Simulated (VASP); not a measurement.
Input of a VASP 6.6.1 run:

INCAR

```
ALGO = Normal
EDIFF = 1E-6
ENCUT = 600
GGA = PE
GGA_COMPAT = False
ISIF = 2
ISMEAR = 0
LASPH = True
LCHARG = True
LELF = True
LREAL = False
LVHAR = True
LWAVE = False
NBANDS = 28
NELM = 120
PREC = Accurate
SIGMA = 0.02
```

The input KPOINTS:

```
k-points
0
Gamma
  8 8 8
```

Contents of POSCAR:

```
SrTiO3
1.0
    4.0064000000      0.0000000000      0.0000000000
    0.0000000000      4.0064000000      0.0000000000
    0.0000000000      0.0000000000      4.0064000000
Sr Ti O
1 1 3
Direct
    0.0000000000      0.0000000000      0.0000000000
    0.5000000000      0.5000000000      0.5000000000
    0.5000000000      0.5000000000      0.0000000000
    0.5000000000      0.0000000000      0.5000000000
    0.0000000000      0.5000000000      0.5000000000
```

Potentials or basis: VASP PAW PBE potentials, release 64 (Sr_sv, Ti_sv, O).

Run with:

```sh
$ cat potpaw_PBE.64/Sr_sv/POTCAR potpaw_PBE.64/Ti_sv/POTCAR potpaw_PBE.64/O/POTCAR > POTCAR
$ mpirun -np 1 vasp_std > vasp.out
```

**Question.** What does it give for the band gap on the k mesh?

**Answer.** 1.71 eV (least direct gap 2.10 eV).

**Question.** Estimate the pressure.

**Answer.** -7.6 GPa.

Caveat: the cell stands under tension. A k mesh can miss the band edges.

The PBE single point behind this (5 atoms in its input) took 56 s on one MPI rank of Intel Xeon 8481C. The host was shared with other jobs.
